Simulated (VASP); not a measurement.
A run of VASP 6.6.1 is set up as follows.

File INCAR:

```
PREC     = Accurate       # precision mode
ENCUT    = 520            # plane-wave cutoff, eV
EDIFF    = 1E-6           # SCF threshold, eV
ISMEAR   = 0              # smearing method
SIGMA    = 0.01           # smearing width, eV
LREAL    = Auto         
LASPH    = True           # aspherical terms in the spheres
NELM     = 100            # most SCF steps
ALGO     = Normal         # electronic algorithm
ISIF     = 2              # what is computed and relaxed
LWAVE    = False          # write WAVECAR
LCHARG   = False          # write CHGCAR
GGA      = PE             # functional
IBRION   = 2              # ionic algorithm
NSW      = 65             # ionic steps
EDIFFG   = -0.025         # ionic threshold
KPAR     = 2
```

Contents of KPOINTS:

```
Automatic mesh
0
Gamma
  2 2 2
  0.5 0.5 0.5
```

Contents of POSCAR:

```
Hf8O15
1.0
    0.0000000000     -5.0692316809      5.1009636625
    0.0000000000     -5.0692316809     -5.1009636625
    5.2938031705      5.0692316809      0.0000000000
Hf O
8 15
Direct
    0.5135946828      0.2680121966      0.0352050437
    0.0031562631      0.7631706864      0.0326151828
    0.9693546315      0.2215227736      0.4631234728
    0.4705410803      0.7305555036      0.4673848172
    0.5194444964      0.2794589197      0.5326151828
    0.0159545976      0.7867733210      0.5364801064
    0.9868293136      0.2468437369      0.9673848172
    0.4868293136      0.7468437369      0.9673848172
    0.3404753169      0.9573226545      0.3653937051
    0.9750816118      0.0919289494      0.1346062949
    0.4750816118      0.5919289494      0.1346062949
    0.8781163960      0.3882546352      0.7291834422
    0.3781163960      0.8882546352      0.7291834422
    0.1489329539      0.1590711931      0.7708165578
    0.6489329539      0.6590711931      0.7708165578
    0.8617453648      0.8718836040      0.2708165578
    0.3617453648      0.3718836040      0.2708165578
    0.5909288069      0.1010670461      0.2291834422
    0.0909288069      0.6010670461      0.2291834422
    0.6580710506      0.2749183882      0.8653937051
    0.1580710506      0.7749183882      0.8653937051
    0.7926773455      0.9095246831      0.6346062949
    0.2926773455      0.4095246831      0.6346062949
```

Potentials or basis: VASP PAW PBE potentials, release 64 (Hf_pv, O).

The run is started by

```console
$ cat potpaw_PBE.64/Hf_pv/POTCAR potpaw_PBE.64/O/POTCAR > POTCAR
$ mpirun -np 2 vasp_std > vasp.out
```

Task: What does it give for the energy gained by relaxing?

Result: 6.4 meV/atom.

Task: Predict the band gap on the k mesh.

Result: 1.39 eV.

Stress tensor (GPa, compression positive):
```
-4.02 -0.23  0.68
-0.23 -3.83  0.50
 0.68  0.50 -3.26
```

Caveat: the cell differs from its parent crystal (atoms taken out); spin-orbit coupling is left out, which moves the levels of the heavy elements.

The PBE relaxation behind this (23 atoms in its input) needed 12 min (wall time) on 2 MPI ranks of Intel Xeon 6975P-C (Granite Rapids). The host was shared with other jobs, which can slow a run.
